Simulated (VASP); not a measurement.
# HfB3N (Pm-3m) in VASP: notebook

HfB3N is run at these levels: PBE; tasks: single point.

Everything below comes from runs of VASP 6.6.1. Logs are shortened: lines on timing, memory, paths and dates and some standing lists are left out, and cuts for length are marked.

**1. The cell of the first run**

Symmetry: Pm-3m, No. 221, cubic system. The conventional cell has a = 3.621 Å, b = 3.621 Å, c = 3.621 Å, α = 90.00°, β = 90.00°, γ = 90.00°. Within 3.4 Å of Hf (site symmetry m-3m) lie 12 B at 2.56 Å and 8 N at 3.14 Å. B (site symmetry 4/mmm) has 2 N at 1.81 Å within 2.4 Å. Within 2.4 Å of N (site symmetry m-3m) lie 6 B at 1.81 Å.

The cell was built from a structure type or drawn by symmetry, and may not be a known phase.

**2. Single point, PBE**

The input, INCAR:

```
PREC     = Accurate       # precision mode
ENCUT    = 600            # plane-wave cutoff, eV
EDIFF    = 1E-6           # SCF threshold, eV
ISMEAR   = 0              # smearing method
SIGMA    = 0.2            # smearing width, eV
LREAL    = False          # projectors in reciprocal space
LASPH    = True           # aspherical terms in the spheres
NELM     = 120            # most SCF steps
ALGO     = Normal         # electronic algorithm
ISIF     = 2              # what is computed and relaxed
LWAVE    = False          # write WAVECAR
LCHARG   = True           # write CHGCAR
GGA      = PE             # functional
LELF     = True           # ELF
LVHAR    = True         
NBANDS   = 20             # bands
GGA_COMPAT= False
```

The input, KPOINTS:

```
Automatic mesh
0
Gamma
  4 4 4
```

The input, POSCAR:

```
HfB3N
1.0
    3.6214745419      0.0000000000      0.0000000000
    0.0000000000      3.6214745419      0.0000000000
    0.0000000000      0.0000000000      3.6214745419
Hf B N
1 3 1
Direct
    0.0000000000      0.0000000000      0.0000000000
    0.5000000000      0.5000000000      0.0000000000
    0.5000000000      0.0000000000      0.5000000000
    0.0000000000      0.5000000000      0.5000000000
    0.5000000000      0.5000000000      0.5000000000
```

Potentials or basis: VASP PAW PBE potentials, release 64 (Hf_pv, B, N).

Started as:

```console
cat potpaw_PBE.64/Hf_pv/POTCAR potpaw_PBE.64/B/POTCAR potpaw_PBE.64/N/POTCAR > POTCAR
mpirun -np 1 vasp_std > vasp.out
```

OUTCAR:

```text
PREC = Accurate
   ENCUT = 600
   EDIFF = 1E-6
   ISMEAR = 0
   LREAL = False
   LASPH = True
   NELM = 120
   ISIF = 2
   GGA = PE

 ion  position               nearest neighbor table
   1  0.000  0.000  0.000-   2 2.56   3 2.56   4 2.56   3 2.56   4 2.56   2 2.56   4 2.56   4 2.56
                             2 2.56   3 2.56   3 2.56   2 2.56
   2  0.500  0.500  0.000-   5 1.81   5 1.81   1 2.56   1 2.56   1 2.56   1 2.56
   3  0.500  0.000  0.500-   5 1.81   5 1.81   1 2.56   1 2.56   1 2.56   1 2.56
   4  0.000  0.500  0.500-   5 1.81   5 1.81   1 2.56   1 2.56   1 2.56   1 2.56
   5  0.500  0.500  0.500-   2 1.81   3 1.81   4 1.81   2 1.81   3 1.81   4 1.81

  LATTYP: Found a simple cubic cell.
 ALAT       =     3.6214745419

  Lattice vectors:

 A1 = (   3.6214745419,   0.0000000000,   0.0000000000)
 A2 = (   0.0000000000,   3.6214745419,   0.0000000000)
 A3 = (   0.0000000000,   0.0000000000,   3.6214745419)

Analysis of symmetry for initial positions (statically):
=====================================================================
 Subroutine PRICEL returns:
 Original cell was already a primitive cell.

 Routine SETGRP: Setting up the symmetry group for a
 simple cubic supercell.

 Subroutine GETGRP returns: Found 48 space group operations
 (whereof 48 operations were pure point group operations)
 out of a pool of 48 trial point group operations.

The static configuration has the point symmetry O_h .

Analysis of symmetry for dynamics (positions and initial velocities):
=====================================================================
 Subroutine PRICEL returns:
 Original cell was already a primitive cell.

 Routine SETGRP: Setting up the symmetry group for a
 simple cubic supercell.

 Subroutine GETGRP returns: Found 48 space group operations
 (whereof 48 operations were pure point group operations)
 out of a pool of 48 trial point group operations.

The dynamic configuration has the point symmetry O_h .

 Subroutine INISYM returns: Found 48 space group operations
 (whereof 48 operations are pure point group operations),
 and found     1 'primitive' translations

----------------------------------------------------------------------------------------

[... 81 lines left out ...]
   ENCUT  =  600.0 eV  44.10 Ry    6.64 a.u.   7.23  7.23  7.23*2*pi/ulx,y,z
   NELM   =    120;   NELMIN=  2; NELMDL= -5     # of ELM steps
   EDIFF  = 0.1E-05   stopping-criterion for ELM
   LREAL  =      F    real-space projection
   EDIFFG = 0.1E-04   stopping-criterion for IOM
   NSW    =      0    number of steps for IOM
   IBRION =     -1    ionic relax: 0-MD 1-quasi-New 2-CG
   NFREE  =      0    steps in history (QN), initial steepest desc. (CG)
   ISIF   =      2    stress and relaxation
   ISYM   =      2    0-nonsym 1-usesym 2-fastsym
   POTIM  = 0.5000    time-step for ionic-motion
   TEBEG  =    0.0;   TEEND  =   0.0 temperature during run
   PSTRESS=    0.0 pullay stress
   NELECT =      24.0000    total number of electrons
   NUPDOWN=      -1.0000    fix difference up-down
   EMIN   =  10.00;   EMAX   =-10.00  energy-range for DOS
   EFERMI =   0.00;   METHOD = LEGACY
   ISMEAR =     0;   SIGMA  =   0.20  broadening in eV -4-tet -1-fermi 0-gaus
   EFERMI_NEDOS =   21; number of points for ismear=-14 and -15
   IALGO  =     38    algorithm
   IMIX   =      4    mixing-type and parameters
     AMIX     =   0.40;   BMIX     =  1.00
     AMIX_MAG =   1.60;   BMIX_MAG =  1.00
  volume/ion in A,a.u.               =       9.50        64.10
  Fermi-wavevector in a.u.,A,eV,Ry     =   1.303947  2.464102 23.133670  1.700277
  Thomas-Fermi vector in A             =   2.434915
   LORBIT       =      0    0 simple, 1 ext, 2 COOP (PROOUT), +10 PAW based schemes
   GGA     = PE    functional components
   LHFCALC =     F    Hartree Fock is set to
   AEXX    =    0.0000 exact exchange contribution
   IVDW    =     0    specifies the selected vdW correction
   LEPSILON=     F    determine dielectric tensor
   LRPA    =     F    only Hartree local field effects (RPA)
 non-spin polarized calculation
 Gauss-broadening in eV      SIGMA  =   0.20
  energy-cutoff  :      600.00
  volume of cell :       47.50
 maximum number of plane-waves:      1622
 NGX is ok and might be reduce to    30
   NGX = 15   NGY = 15   NGZ = 15

 number of electron      24.0000001 magnetization

 Free energy of the ion-electron system (eV)
  ---------------------------------------------------
  ext. energy  EPLUGINS =         0.00000000
  ---------------------------------------------------
  free energy    TOTEN  =       -32.14151239 eV

  energy without entropy =      -32.09968139  energy(sigma->0) =      -32.12059689

 E-fermi :   6.5798     XC(G=0): -12.2101

 val. band max:        6.5503394025   @ k =   0.2500   0.2500   0.0000
 cond. band min:       6.6926352316   @ k =   0.5000   0.0000   0.0000
 fundamental gap:      0.1422958291
 Fermi energy:         6.5798240292

 k-point     1 :       0.0000    0.0000    0.0000
  band No.  band energies     occupation
      1     -23.4309      2.00000
      2     -23.4309      2.00000
      3     -23.4309      2.00000
      4     -11.2680      2.00000
      5      -0.9091      2.00000
      6      -0.9091      2.00000
[... 219 lines left out ...]
     19      13.0455      0.00000
     20      13.0455      0.00000

------------------------ aborting loop because EDIFF is reached ----------------------------------------

  FORCE on cell =-STRESS in cart. coord.  units (eV):
  Direction    XX          YY          ZZ          XY          YZ          ZX
  --------------------------------------------------------------------------------------
  -------------------------------------------------------------------------------------
  Total        0.1355836      0.1355836      0.1355836      0.0000000      0.0000000      0.0000000
  in kB        4.5736350      4.5736350      4.5736350      0.0000000      0.0000000      0.0000000
  external PRESSURE =       4.5736350 kB  Pullay stress =       0.0000000 kB

 VOLUME and BASIS-vectors are now :
 -----------------------------------------------------------------------------
  energy-cutoff  :      600.00
  volume of cell :       47.50
      direct lattice vectors                 reciprocal lattice vectors
     3.621474542  0.000000000  0.000000000     0.276130617  0.000000000  0.000000000
     0.000000000  3.621474542  0.000000000     0.000000000  0.276130617  0.000000000
     0.000000000  0.000000000  3.621474542     0.000000000  0.000000000  0.276130617

 POSITION                                       TOTAL-FORCE (eV/Angst)
 -----------------------------------------------------------------------------------
      0.00000      0.00000      0.00000         0.000000      0.000000      0.000000
      1.81074      1.81074      0.00000         0.000000      0.000000      0.000000
      1.81074      0.00000      1.81074         0.000000      0.000000      0.000000
      0.00000      1.81074      1.81074         0.000000      0.000000      0.000000
      1.81074      1.81074      1.81074         0.000000      0.000000      0.000000
 -----------------------------------------------------------------------------------
    total drift:                                0.000000      0.000000      0.000000

  FREE ENERGIE OF THE ION-ELECTRON SYSTEM (eV)
  ---------------------------------------------------
  free  energy   TOTEN  =       -32.1415123879 eV

  energy  without entropy=      -32.0996813930  energy(sigma->0) =      -32.12059689
```

OSZICAR:

```text
N       E                     dE             d eps       ncg     rms          rms(c)
DAV:   1     0.814602254241E+02    0.81460E+02   -0.13401E+04   400   0.127E+03
DAV:   2    -0.281074802519E+02   -0.10957E+03   -0.10573E+03   500   0.285E+02
DAV:   3    -0.333818344136E+02   -0.52744E+01   -0.52223E+01   528   0.483E+01
DAV:   4    -0.334298750762E+02   -0.48041E-01   -0.47954E-01   520   0.475E+00
DAV:   5    -0.334302919193E+02   -0.41684E-03   -0.41674E-03   480   0.419E-01    0.452E+01
DAV:   6    -0.321727684789E+02    0.12575E+01   -0.42382E+00   460   0.117E+01    0.302E+01
DAV:   7    -0.321570870348E+02    0.15681E-01   -0.70304E-01   488   0.494E+00    0.962E+00
DAV:   8    -0.321428378736E+02    0.14249E-01   -0.45637E-02   496   0.147E+00    0.857E-01
DAV:   9    -0.321417187468E+02    0.11191E-02   -0.12857E-02   504   0.608E-01    0.249E-01
DAV:  10    -0.321415992688E+02    0.11948E-03   -0.23443E-03   528   0.263E-01    0.106E-01
DAV:  11    -0.321415132323E+02    0.86036E-04   -0.57626E-04   552   0.138E-01    0.305E-02
DAV:  12    -0.321415126622E+02    0.57014E-06   -0.37177E-05   512   0.415E-02    0.576E-03
DAV:  13    -0.321415123879E+02    0.27424E-06   -0.29951E-06   464   0.123E-02
   1 F= -.32141512E+02 E0= -.32120597E+02  d E =-.418310E-01
```

stdout:

```text
POSCAR found type information on POSCAR HfB N
 POSCAR found :  3 types and       5 ions
 scaLAPACK will be used
 LDA part: xc-table for (Slater+PW92), standard interpolation
 POSCAR, INCAR and KPOINTS ok, starting setup
 FFT: planning ... GRIDC
 FFT: planning ... GRID_SOFT
 FFT: planning ... GRID
 WAVECAR not read
 entering main loop
```

Run time: 14 s. Hardware: 1 thread of Intel Xeon Platinum 8375C at 2.90GHz (Ice Lake), shared host; peak memory 0.17 GiB.

What came out:

```yaml
Free_energy: -32.1415 eV
Pressure: 0.5 GPa
Band_gap_on_the_k_mesh: zero (bands 12 and 13 overlap by 3.21 eV)
```

Caveat: the k points lie up to 0.43 Å⁻¹ apart, too coarse for converged energies and pressures of a metal; spin-orbit coupling is left out, which moves the levels of the heavy elements.

**3. Single point, PBE**

This run uses another cell than the first one, of 9.56 Å³/atom.

The input, INCAR:

```
SYSTEM = HfB3N
  ALGO = Normal
  EDIFF = 1E-6
  ENCUT = 600
  GGA = PE
  GGA_COMPAT = .FALSE.
  ISIF = 2
  ISMEAR = 0
  LASPH = .TRUE.
  LCHARG = .FALSE.
  LREAL = .FALSE.
  LWAVE = .FALSE.
  NBANDS = 20
  NELM = 120
  PREC = Accurate
  SIGMA = 0.2
```

The input, KPOINTS:

```
k-points
0
G
  4 4 4
  0 0 0
```

POSCAR, as its differences from that of step 2:

```diff
@@ -2,5 +2,5 @@
 1.0
-    3.6214745419      0.0000000000      0.0000000000
-    0.0000000000      3.6214745419      0.0000000000
-    0.0000000000      0.0000000000      3.6214745419
+    3.6291770009      0.0000000000      0.0000000000
+    0.0000000000      3.6291770009      0.0000000000
+    0.0000000000      0.0000000000      3.6291770009
 Hf B N
```

Potentials or basis: VASP PAW PBE potentials, release 64 (Hf_pv, B, N).

Started as:

```console
cat potpaw_PBE.64/Hf_pv/POTCAR potpaw_PBE.64/B/POTCAR potpaw_PBE.64/N/POTCAR > POTCAR
mpirun -np 1 vasp_std > vasp.out
```

OUTCAR:

```text
SYSTEM = HfB3N
   EDIFF = 1E-6
   ENCUT = 600
   GGA = PE
   ISIF = 2
   ISMEAR = 0
   LASPH = .TRUE.
   LREAL = .FALSE.
   NELM = 120
   PREC = Accurate

 ion  position               nearest neighbor table
   1  0.000  0.000  0.000-   2 2.57   3 2.57   4 2.57   3 2.57   4 2.57   2 2.57   4 2.57   4 2.57
                             2 2.57   3 2.57   3 2.57   2 2.57
   2  0.500  0.500  0.000-   5 1.81   5 1.81   1 2.57   1 2.57   1 2.57   1 2.57
   3  0.500  0.000  0.500-   5 1.81   5 1.81   1 2.57   1 2.57   1 2.57   1 2.57
[... 419 lines left out ...]
  --------------------------------------------------------------------------------------
  -------------------------------------------------------------------------------------
  Total       -0.1991598     -0.1991598     -0.1991598      0.0000000      0.0000000      0.0000000
  in kB       -6.6755604     -6.6755604     -6.6755604      0.0000000      0.0000000      0.0000000
  external PRESSURE =      -6.6755604 kB  Pullay stress =       0.0000000 kB

 VOLUME and BASIS-vectors are now :
 -----------------------------------------------------------------------------
  energy-cutoff  :      600.00
  volume of cell :       47.80
      direct lattice vectors                 reciprocal lattice vectors
     3.629177001  0.000000000  0.000000000     0.275544566  0.000000000  0.000000000
     0.000000000  3.629177001  0.000000000     0.000000000  0.275544566  0.000000000
     0.000000000  0.000000000  3.629177001     0.000000000  0.000000000  0.275544566

 POSITION                                       TOTAL-FORCE (eV/Angst)
 -----------------------------------------------------------------------------------
      0.00000      0.00000      0.00000         0.000000      0.000000      0.000000
      1.81459      1.81459      0.00000         0.000000      0.000000      0.000000
      1.81459      0.00000      1.81459         0.000000      0.000000      0.000000
      0.00000      1.81459      1.81459         0.000000      0.000000      0.000000
      1.81459      1.81459      1.81459         0.000000      0.000000      0.000000
 -----------------------------------------------------------------------------------
    total drift:                                0.000000      0.000000      0.000000

  FREE ENERGIE OF THE ION-ELECTRON SYSTEM (eV)
  ---------------------------------------------------
  free  energy   TOTEN  =       -32.1414176005 eV

  energy  without entropy=      -32.1007086170  energy(sigma->0) =      -32.12106311
```

Wall time 15 s (1 thread of Intel Xeon Platinum 8375C at 2.90GHz (Ice Lake), shared host); peak memory 0.17 GiB.

Results:

```
Free energy            : -32.1414 eV
Pressure               : -0.7 GPa
Band gap on the k mesh : zero (bands 12 and 13 overlap by 3.19 eV)
```

Levels at points of the mesh, in eV from the Fermi level:
```tsv
k point	band 8	band 9	band 10	band 11	band 12	band 13	band 14	band 15
(0.00, 0.00, 0.00)	-6.32	-4.44	-4.44	2.59	2.59	2.59	2.66	2.66
(0.50, 0.00, 0.00)	-3.76	-2.73	-1.89	-0.41	0.12	0.12	0.46	0.46
(0.50, 0.50, 0.00)	-5.92	-3.94	-1.94	-1.94	1.02	1.02	3.32	3.95
(0.50, 0.50, 0.50)	-3.54	-3.54	-3.54	1.41	1.41	1.41	3.90	4.73
```

Caveat: the k points lie up to 0.43 Å⁻¹ apart, too coarse for converged energies and pressures of a metal; spin-orbit coupling is left out, which moves the levels of the heavy elements.

**4. Single point, PBE**

This run uses another cell than the first one, of 9.56 Å³/atom.

The input, INCAR:

```
SYSTEM = HfB3N
PREC = Accurate
ENCUT = 600
EDIFF = 1E-6
ISMEAR = 0
SIGMA = 0.2
LREAL = .FALSE.
LASPH = .TRUE.
NELM = 120
ALGO = Normal
ISIF = 2
LWAVE = .FALSE.
LCHARG = .FALSE.
GGA = PE
NBANDS = 20
GGA_COMPAT = .FALSE.
```

The input, KPOINTS:

```
Automatic mesh
0
G
  4 4 4
  0 0 0
```

The input, POSCAR:

```
HfB3N
1.0
    3.6289658297      0.0000000000      0.0000000000
    0.0000000000      3.6289658297      0.0000000000
    0.0000000000      0.0000000000      3.6289658297
Hf B N
1 3 1
Direct
    0.5000000000      0.5000000000      0.5000000000
    0.5000000000      0.0000000000      0.0000000000
    0.0000000000      0.5000000000      0.0000000000
    0.0000000000      0.0000000000      0.5000000000
    0.0000000000      0.0000000000      0.0000000000
```

Started as:

```console
cat potpaw_PBE.64/Hf_pv/POTCAR potpaw_PBE.64/B/POTCAR potpaw_PBE.64/N/POTCAR > POTCAR
mpirun -np 1 vasp_std > vasp.out
```

Run time: 16 s. Hardware: 1 thread of Intel Xeon Platinum 8375C at 2.90GHz (Ice Lake), shared host; peak memory 0.17 GiB.

The run converged. Its results:

```
Free energy            : -32.1415 eV
Pressure               : -0.6 GPa
Band gap on the k mesh : zero (bands 12 and 13 overlap by 3.20 eV)
```

Levels at points of the mesh, in eV from the Fermi level:
```
           k point  band 9  band 10  band 11  band 12  band 13  band 14
(0.00, 0.00, 0.00)   -4.44    -4.44     2.59     2.59     2.59     2.66
(0.50, 0.00, 0.00)   -2.73    -1.89    -0.41     0.12     0.12     0.46
(0.50, 0.50, 0.00)   -3.94    -1.94    -1.94     1.02     1.02     3.32
(0.50, 0.50, 0.50)   -3.54    -3.54     1.41     1.41     1.41     3.90
```

Caveat: the k points lie up to 0.43 Å⁻¹ apart, too coarse for converged energies and pressures of a metal; spin-orbit coupling is left out, which moves the levels of the heavy elements.
